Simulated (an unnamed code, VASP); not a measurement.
**Two plane-wave programs on AlAs**

```
Al As
1.0
     0.00000    2.81439    2.81439
     2.81439    0.00000    2.81439
     2.81439    2.81439    0.00000
Al As
1 1
Direct
  0.00000 0.00000 0.00000
  0.25000 0.25000 0.25000
```

Alike in both runs: functional LDA; k mesh 8 × 8 × 8; occupations gaussian, width 0.02 eV; no spin polarisation.

The unnamed code relaxed the structure, and its values are those at the end. VASP's run is a single point on that final structure, the one shown.

|  | VASP | unnamed code |
| --- | --- | --- |
| version | VASP 6.6.1 | unnamed code |
| potentials or method | VASP PAW LDA potentials, release 64 (Al, As), cutoff 500 eV | scalar-relativistic, plane waves, PAW |
| valence electrons in the cell | 8 | 18 |

The unnamed code gave:

| Property | Result |
| --- | --- |
| gap on the k mesh at the Fermi level (eV) | 1.32 |
| least direct gap on the mesh (eV) | 1.98 |
| pressure (GPa) | 0.0 |

Task: Estimate VASP's values.

Result: gap on the k mesh at the Fermi level (eV): 1.31; least direct gap on the mesh (eV): 2.02; pressure (GPa): 0.4.

LDA's correlation is that of Perdew and Zunger in VASP and of Perdew and Wang (1992) in the unnamed code. VASP's potentials hold 8 valence electrons a cell and the unnamed code's 18, so a difference there can come from the potentials and not from the codes.

How long it took:

- unnamed code: 4.4 s of wall time on 2 threads of an Arm Neoverse V1, started by `dft run input.yaml --threads 2 --pin off --max-ram 5120MiB --backend cpu --events-out ev --progress --plain --runs-dir out`.

Each run was timed once on a host shared with other jobs, which can slow it. The unnamed code's time covers its whole relaxation, of 4 steps. The unnamed code was a development build.
